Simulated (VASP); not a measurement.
# Y (P6_3/mmc) in VASP: a series of runs

The runs below take Y through single point, with LDA.

Program: VASP 6.6.1. These are calculated values, not measurements. Logs are shortened: lines on timing, memory, paths and dates and some standing lists are left out, and cuts for length are marked.

**1. The cell of the first run**

Symmetry: P6_3/mmc, No. 194, hexagonal system. Conventional cell: a = 3.539 Å, b = 3.539 Å, c = 5.525 Å, α = 90.00°, β = 90.00°, γ = 120.00°. Within 4.5 Å of Y (site symmetry -6m2) lie 12 Y at 3.44 to 3.54 Å.

**2. Single point, LDA**

INCAR reads:

```
  PREC = Accurate
  ENCUT = 520
  EDIFF = 1E-6
  ISMEAR = 1
  SIGMA = 0.6
  LREAL = F
  LASPH = T
  NELM = 60
  ALGO = Normal
  ISIF = 2
  LWAVE = F
  LCHARG = F
  GGA = CA
  NBANDS = 18
```

KPOINTS reads:

```
regular mesh
0
Gamma
  10 10 6
```

POSCAR reads:

```
Y
1.0
    3.5392700426      0.0000000000      0.0000000000
   -1.7696350213      3.0650977678      0.0000000000
    0.0000000000      0.0000000000      5.5248319794
Y
2
Direct
    0.3333333333      0.6666666667      0.2500000000
    0.6666666667      0.3333333333      0.7500000000
```

Potentials or basis: VASP PAW LDA potentials, release 64 (Y_sv).

The run is started by

```
$ cat potpaw_LDA.64/Y_sv/POTCAR > POTCAR
$ mpirun -np 1 vasp_std > vasp.out
```

OUTCAR:

```text
PREC = Accurate
   ENCUT = 520
   EDIFF = 1E-6
   ISMEAR = 1
   LREAL = F
   LASPH = T
   NELM = 60
   ISIF = 2
   GGA = CA

 ion  position               nearest neighbor table
   1  0.333  0.667  0.250-   2 3.44   2 3.44   2 3.44   2 3.44   2 3.44   2 3.44
   2  0.667  0.333  0.750-   1 3.44   1 3.44   1 3.44   1 3.44   1 3.44   1 3.44

  LATTYP: Found a hexagonal cell.
 ALAT       =     3.5392700426
 C/A-ratio  =     1.5610088840

  Lattice vectors:

 A1 = (   3.5392700426,   0.0000000000,   0.0000000000)
 A2 = (  -1.7696350213,   3.0650977678,   0.0000000000)
 A3 = (   0.0000000000,   0.0000000000,   5.5248319794)

Analysis of symmetry for initial positions (statically):
=====================================================================
 Subroutine PRICEL returns:
 Original cell was already a primitive cell.

 Routine SETGRP: Setting up the symmetry group for a
 hexagonal supercell.

 Subroutine GETGRP returns: Found 24 space group operations
 (whereof 12 operations were pure point group operations)
 out of a pool of 24 trial point group operations.

The static configuration has the point symmetry D_3d.
 The point group associated with its full space group is D_6h.

Analysis of symmetry for dynamics (positions and initial velocities):
=====================================================================
 Subroutine PRICEL returns:
 Original cell was already a primitive cell.

 Routine SETGRP: Setting up the symmetry group for a
 hexagonal supercell.

 Subroutine GETGRP returns: Found 24 space group operations
 (whereof 12 operations were pure point group operations)
 out of a pool of 24 trial point group operations.

The dynamic configuration has the point symmetry D_3d.
 The point group associated with its full space group is D_6h.

 Subroutine INISYM returns: Found 24 space group operations
 (whereof 12 operations are pure point group operations),
 and found     1 'primitive' translations

----------------------------------------------------------------------------------------

                                     Primitive cell

  volume of cell :      59.9345

  direct lattice vectors                    reciprocal lattice vectors
     3.539270043  0.000000000  0.000000000     0.282544137  0.163126934  0.000000000
    -1.769635021  3.065097768  0.000000000     0.000000000  0.326253867  0.000000000
     0.000000000  0.000000000  5.524831979     0.000000000  0.000000000  0.181000980

  length of vectors
     3.539270043  3.539270043  5.524831979     0.326253867  0.326253867  0.181000980

  position of ions in fractional coordinates (direct lattice)
     0.333333333  0.666666667  0.250000000
     0.666666667  0.333333333  0.750000000

  ion indices of the primitive-cell ions
   primitive index   ion index
                 1           1
                 2           2

----------------------------------------------------------------------------------------

 KPOINTS: regular mesh

Automatic generation of k-mesh.
 Grid dimensions read from file:
 generate k-points for:   10   10    6

 Generating k-lattice:

  Cartesian coordinates                     Fractional coordinates (reciprocal lattice)
     0.028254414  0.016312693  0.000000000     0.100000000  0.000000000  0.000000000
     0.000000000  0.032625387  0.000000000     0.000000000  0.100000000  0.000000000
     0.000000000  0.000000000  0.030166830     0.000000000  0.000000000  0.166666667

  Length of vectors
     0.032625387  0.032625387  0.030166830

  Shift w.r.t. Gamma in fractional coordinates (k-lattice)
     0.000000000  0.000000000  0.000000000

 Subroutine IBZKPT returns following result:
 ===========================================

 Found     56 irreducible k-points:

 Following reciprocal coordinates:
            Coordinates               Weight
  0.000000  0.000000  0.000000      1.000000
  0.100000  0.000000  0.000000      6.000000
  0.200000  0.000000  0.000000      6.000000
  0.300000  0.000000  0.000000      6.000000
  0.400000 -0.000000  0.000000      6.000000
  0.500000  0.000000  0.000000      3.000000
[... 16 lines left out ...]
  0.300000  0.100000  0.166667     24.000000
  0.400000  0.100000  0.166667     24.000000
 [... further k-points ...]
   k-points           NKPTS =     56   k-points in BZ     NKDIM =     56   number of bands    NBANDS=     18
   number of dos      NEDOS =    301   number of ions     NIONS =      2
   total plane-waves  NPLWV =  32928
   dimension x,y,z NGX =    28 NGY =   28 NGZ =   42
   dimension x,y,z NGXF=    56 NGYF=   56 NGZF=   84
   ions per type =               2
   NGX,Y,Z   is equivalent  to a cutoff of  13.15, 13.15, 12.64 a.u.
   NGXF,Y,Z  is equivalent  to a cutoff of  26.30, 26.30, 25.28 a.u.
 SYSTEM =  unknown system
   PREC   = accura    normal or accurate (medium, high low for compatibility)
   ISTART =      0    job   : 0-new  1-cont  2-samecut
   ICHARG =      2    charge: 1-file 2-atom 10-const
   ISPIN  =      1    spin polarized calculation?
   LNONCOLLINEAR =      F non collinear calculations
   LSORBIT =      F    spin-orbit coupling
   LASPH  =      T    aspherical Exc in radial PAW
   ENCUT  =  520.0 eV  38.22 Ry    6.18 a.u.   6.58  6.58 10.27*2*pi/ulx,y,z
   NELM   =     60;   NELMIN=  2; NELMDL= -5     # of ELM steps
   EDIFF  = 0.1E-05   stopping-criterion for ELM
   LREAL  =      F    real-space projection
   EDIFFG = 0.1E-04   stopping-criterion for IOM
   NSW    =      0    number of steps for IOM
   IBRION =     -1    ionic relax: 0-MD 1-quasi-New 2-CG
   NFREE  =      0    steps in history (QN), initial steepest desc. (CG)
   ISIF   =      2    stress and relaxation
   ISYM   =      2    0-nonsym 1-usesym 2-fastsym
   POTIM  = 0.5000    time-step for ionic-motion
   TEBEG  =    0.0;   TEEND  =   0.0 temperature during run
   PSTRESS=    0.0 pullay stress
   NELECT =      22.0000    total number of electrons
   NUPDOWN=      -1.0000    fix difference up-down
   EMIN   =  10.00;   EMAX   =-10.00  energy-range for DOS
   EFERMI =   0.00;   METHOD = LEGACY
   ISMEAR =     1;   SIGMA  =   0.60  broadening in eV -4-tet -1-fermi 0-gaus
   EFERMI_NEDOS =   21; number of points for ismear=-14 and -15
   IALGO  =     38    algorithm
   IMIX   =      4    mixing-type and parameters
     AMIX     =   0.40;   BMIX     =  1.00
     AMIX_MAG =   1.60;   BMIX_MAG =  1.00
  volume/ion in A,a.u.               =      29.97       202.23
  Fermi-wavevector in a.u.,A,eV,Ry     =   1.172168  2.215077 18.694117  1.373979
  Thomas-Fermi vector in A             =   2.308601
   LORBIT       =      0    0 simple, 1 ext, 2 COOP (PROOUT), +10 PAW based schemes
   GGA     = CA    functional components
   LHFCALC =     F    Hartree Fock is set to
   AEXX    =    0.0000 exact exchange contribution
   IVDW    =     0    specifies the selected vdW correction
   LEPSILON=     F    determine dielectric tensor
   LRPA    =     F    only Hartree local field effects (RPA)
 non-spin polarized calculation
 Methfessel and Paxton  Order N= 1 SIGMA  =   0.60
  energy-cutoff  :      520.00
  volume of cell :       59.93
 maximum number of plane-waves:      1641
 NGX is ok and might be reduce to    28

 number of electron      22.0000000 magnetization

 Free energy of the ion-electron system (eV)
  ---------------------------------------------------
  ext. energy  EPLUGINS =         0.00000000
  ---------------------------------------------------
  free energy    TOTEN  =       -13.92277814 eV

  energy without entropy =      -13.86661672  energy(sigma->0) =      -13.90405767

 E-fermi :   3.2810     XC(G=0): -10.0047

 val. band max:        3.2057986364   @ k =   0.2000   0.1000   0.0000
 cond. band min:       3.2915951281   @ k =   0.4000   0.1000   0.0000
 fundamental gap:      0.0857964917
 Fermi energy:         3.2810287948

 k-point     1 :       0.0000    0.0000    0.0000
  band No.  band energies     occupation
      1     -38.9566      2.00000
      2     -38.8427      2.00000
      3     -19.4970      2.00000
      4     -18.8341      2.00000
      5     -18.8341      2.00000
      6     -18.7104      2.00000
[... 10 lines left out ...]
     17       6.1738     -0.00000
     18       6.1738     -0.00000

 k-point     2 :       0.1000    0.0000    0.0000
  band No.  band energies     occupation
      1     -38.9491      2.00000
      2     -38.8402      2.00000
      3     -19.4728      2.00000
      4     -18.8833      2.00000
      5     -18.8509      2.00000
      6     -18.7621      2.00000
[... 10 lines left out ...]
     17       5.9428     -0.00000
     18       5.9573     -0.00000

 k-point     3 :       0.2000    0.0000    0.0000
  band No.  band energies     occupation
      1     -38.9289      2.00000
      2     -38.8341      2.00000
      3     -19.4047      2.00000
      4     -19.0125      2.00000
      5     -18.8929      2.00000
      6     -18.8924      2.00000
[... 10 lines left out ...]
     17       6.3613     -0.00000
     18       6.5373     -0.00000

 k-point     4 :       0.3000    0.0000    0.0000
  band No.  band energies     occupation
      1     -38.9020      2.00000
      2     -38.8284      2.00000
      3     -19.3066      2.00000
      4     -19.1724      2.00000
      5     -19.0440      2.00000
      6     -18.9419      2.00000
[... 375 lines left out ...]
      4     -19.0721      2.00000
      5     -19.0287      2.00000
      6     -18.9119      2.00000
[... 10 lines left out ...]
     17       6.8259     -0.00000
     18       7.2978     -0.00000

 k-point    23 :       0.3000    0.1000    0.1667
  band No.  band energies     occupation
      1     -38.8814      2.00000
      2     -38.8308      2.00000
      3     -19.3195      2.00000
      4     -19.1856      2.00000
      5     -19.0949      2.00000
      6     -18.9696      2.00000
[... 10 lines left out ...]
     17       7.8544     -0.00000
     18       8.0862     -0.00000

 k-point    24 :       0.4000    0.1000    0.1667
  band No.  band energies     occupation
      1     -38.8631      2.00000
      2     -38.8307      2.00000
      3     -19.3660      2.00000
      4     -19.2358      2.00000
      5     -19.0888      2.00000
      6     -18.9914      2.00000
[... 10 lines left out ...]
     17       8.4677     -0.00000
     18       8.7464     -0.00000

 [... further k-points ...]
[... 5 lines left out ...]
  --------------------------------------------------------------------------------------
  -------------------------------------------------------------------------------------
  Total       -0.0926214     -0.0926214      0.0013226      0.0000000      0.0000000      0.0000000
  in kB       -2.4759676     -2.4759676      0.0353550      0.0000000      0.0000000      0.0000000
  external PRESSURE =      -1.6388601 kB  Pullay stress =       0.0000000 kB

 VOLUME and BASIS-vectors are now :
 -----------------------------------------------------------------------------
  energy-cutoff  :      520.00
  volume of cell :       59.93
      direct lattice vectors                 reciprocal lattice vectors
     3.539270043  0.000000000  0.000000000     0.282544137  0.163126934  0.000000000
    -1.769635021  3.065097768  0.000000000     0.000000000  0.326253867  0.000000000
     0.000000000  0.000000000  5.524831979     0.000000000  0.000000000  0.181000980

 POSITION                                       TOTAL-FORCE (eV/Angst)
 -----------------------------------------------------------------------------------
     -0.00000      2.04340      1.38121        -0.000000     -0.000000      0.000000
      1.76964      1.02170      4.14362         0.000000      0.000000      0.000000
 -----------------------------------------------------------------------------------
    total drift:                               -0.000000      0.000000     -0.000000

  FREE ENERGIE OF THE ION-ELECTRON SYSTEM (eV)
  ---------------------------------------------------
  free  energy   TOTEN  =       -13.9227781402 eV

  energy  without entropy=      -13.8666167226  energy(sigma->0) =      -13.90405767
```

Run time: 42 s. Hardware: 1 thread of Intel Xeon 8481C, shared host; peak memory 0.2 GiB.

Results:

| Property | Result |
| --- | --- |
| Free energy | -13.9228 eV |
| Pressure | -0.2 GPa |
| Band gap on the k mesh | zero (bands 11 and 12 overlap by 1.76 eV) |

Caveat: so wide a smearing shifts energies and pressures.

**3. Single point, LDA**

INCAR reads:

```
SYSTEM = Y
PREC = Accurate
ENCUT = 520
EDIFF = 1E-7
ISMEAR = 1
SIGMA = 1.0
LREAL = .FALSE.
LASPH = .TRUE.
NELM = 100
ALGO = Normal
ISIF = 2
LWAVE = .FALSE.
LCHARG = .FALSE.
GGA = CA
NBANDS = 18
```

KPOINTS reads:

```
Automatic mesh
0
G
  10 10 6
  0 0 0
```

POSCAR is that of step 2.

Potentials or basis: VASP PAW LDA potentials, release 64 (Y_sv).

The run is started by

```
$ cat potpaw_LDA.64/Y_sv/POTCAR > POTCAR
$ mpirun -np 1 vasp_std > vasp.out
```

Run time: 39 s. Hardware: 1 thread of Intel Xeon 8481C, shared host; peak memory 0.2 GiB.

It converged, with:

| Property | Result |
| --- | --- |
| Free energy | -13.9460 eV |
| Pressure | -0.2 GPa |
| Band gap on the k mesh | zero (bands 11 and 12 overlap by 1.76 eV) |

Stress tensor (GPa, compression positive):
```
-0.31  0.00  0.00
 0.00 -0.31  0.00
 0.00  0.00  0.10
```

Levels at points of the mesh, in eV from the Fermi level:
| k point | band 9 | band 10 | band 11 | band 12 | band 13 | band 14 |
| --- | --- | --- | --- | --- | --- | --- |
| (0.00, 0.00, 0.00) | -4.83 | -2.03 | 1.29 | 1.75 | 1.75 | 2.12 |
| (0.50, 0.00, 0.00) | -1.73 | -1.39 | -0.98 | 0.08 | 1.41 | 1.54 |
| (0.00, 0.00, 0.50) | -3.26 | -3.26 | 0.97 | 0.97 | 1.65 | 1.65 |
| (0.50, 0.00, 0.50) | -1.82 | -1.82 | 0.02 | 0.02 | 1.67 | 1.67 |

Caveat: so wide a smearing shifts energies and pressures.

**4. Single point, LDA**

INCAR reads:

```
SYSTEM = Y
  ALGO = Normal
  EDIFF = 1E-6
  ENCUT = 520
  GGA = CA
  ISIF = 2
  ISMEAR = 1
  LASPH = .TRUE.
  LCHARG = .TRUE.
  LELF = .TRUE.
  LREAL = .FALSE.
  LVHAR = .TRUE.
  LWAVE = .FALSE.
  NBANDS = 18
  NELM = 80
  PREC = Accurate
  SIGMA = 0.01
```

KPOINTS reads:

```
k-points
0
G
  10 10 6
  0 0 0
```

POSCAR is that of step 3.

The run is started by

```
$ cat potpaw_LDA.64/Y_sv/POTCAR > POTCAR
$ mpirun -np 1 vasp_std > vasp.out
```

Run time: 22 s. Hardware: 1 thread of Intel Xeon 8481C, shared host; peak memory 0.2 GiB.

Results (log left out):

```yaml
Free_energy: -13.8964 eV
Pressure: -0.1 GPa
Band_gap_on_the_k_mesh: zero (bands 11 and 12 overlap by 1.77 eV)
```

Stress tensor (GPa, compression positive):
```
 0.16  0.00  0.00
 0.00  0.16  0.00
 0.00  0.00 -0.73
```

Levels at points of the mesh, in eV from the Fermi level:
```
           k point  band 9  band 10  band 11  band 12  band 13  band 14
(0.00, 0.00, 0.00)   -4.83    -2.04     1.29     1.73     1.73     2.12
(0.50, 0.00, 0.00)   -1.74    -1.41    -0.98     0.07     1.41     1.54
(0.00, 0.00, 0.50)   -3.27    -3.27     0.97     0.97     1.64     1.64
(0.50, 0.00, 0.50)   -1.83    -1.83     0.01     0.01     1.66     1.66
```

**5. Single point, LDA**

INCAR reads:

```
PREC = Accurate
ENCUT = 520
EDIFF = 1E-6
ISMEAR = 0
SIGMA = 0.03
LREAL = F
LASPH = T
NELM = 80
ALGO = Normal
ISIF = 2
LWAVE = F
LCHARG = F
GGA = CA
NBANDS = 18
```

KPOINTS reads:

```
Automatic mesh
0
Gamma
  10 10 6
```

POSCAR is that of step 4.

The run is started by

```
$ cat potpaw_LDA.64/Y_sv/POTCAR > POTCAR
$ mpirun -np 1 vasp_std > vasp.out
```

Run time: 26 s. Hardware: 1 thread of Intel Xeon 8481C, shared host; peak memory 0.2 GiB.

Results (log left out):

```yaml
Free_energy: -13.8976 eV
Pressure: -0.1 GPa
Band_gap_on_the_k_mesh: zero (bands 11 and 12 overlap by 1.77 eV)
```

Stress tensor (GPa, compression positive):
```
 0.10  0.00  0.00
 0.00  0.10  0.00
 0.00  0.00 -0.62
```

Levels at points of the mesh, in eV from the Fermi level:
```
           k point  band 9  band 10  band 11  band 12  band 13  band 14
(0.00, 0.00, 0.00)   -4.84    -2.05     1.28     1.73     1.73     2.11
(0.50, 0.00, 0.00)   -1.75    -1.41    -0.99     0.07     1.41     1.53
(0.00, 0.00, 0.50)   -3.27    -3.27     0.96     0.96     1.63     1.63
(0.50, 0.00, 0.50)   -1.84    -1.84     0.00     0.00     1.66     1.66
```

**6. The runs side by side**

```tsv
smearing	gap on the mesh (eV)	pressure (GPa)
methfessel-paxton 0.6 eV	none	-0.2
methfessel-paxton 1 eV	none	-0.2
methfessel-paxton 0.01 eV	none	-0.1
gaussian 0.03 eV	none	-0.1
```

Alike in all rows: task single point; level LDA; potentials or basis VASP PAW LDA potentials, release 64 (Y_sv); no spin polarisation; cell as given; k mesh 10 × 10 × 6; cutoff (eV) 520.

Caveats: so wide a smearing shifts energies and pressures (at least some runs).

Absolute energies hang on the potentials; compare differences alone.

The gap in the log of VASP goes by the Fermi energy; the results here count the filled bands.